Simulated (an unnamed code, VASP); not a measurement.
**TlBr in VASP and in the unnamed code**

```
Tl Br
1.0
     3.95329    0.00000    0.00000
     0.00000    3.95329    0.00000
     0.00000    0.00000    3.95329
Tl Br
1 1
Direct
  0.00000 0.00000 0.00000
  0.50000 0.50000 0.50000
```

Change from the starting cell: volume scaled by 0.98.

Alike in both runs: task single point; functional PBEsol; k mesh 7 × 7 × 7; occupations fermi-dirac, width 0.05 eV; no spin polarisation.

```csv
,VASP,unnamed code
version,VASP 6.6.1,unnamed code
potentials or method,"VASP PAW PBE potentials, release 64 (Tl_d, Br), cutoff 500 eV","all-electron LAPW, scalar-relativistic"
```

```csv
,VASP,unnamed code,unnamed code less VASP
gap on the k mesh at the Fermi level (eV),2.16,2.16,-0.003
least direct gap on the mesh (eV),2.16,2.16,-0.003
pressure (GPa),-0.8,-0.7,+0.03
```

VASP's potentials were made for PBE, not for PBEsol. The unnamed code ran all-electron here, and VASP with PAW potentials.

Spin-orbit coupling is off throughout.

How long it took:

- unnamed code: 6.1 s of wall time on 1 thread of an Arm Neoverse V2, started by `dft run input.yaml --threads 1 --pin off --max-ram 3072MiB --backend cpu --events-out ev --progress --plain --runs-dir out`.

Each run was timed once on a shared host, so it is rough. A time includes anything else that the run computed. The unnamed code was a development build.
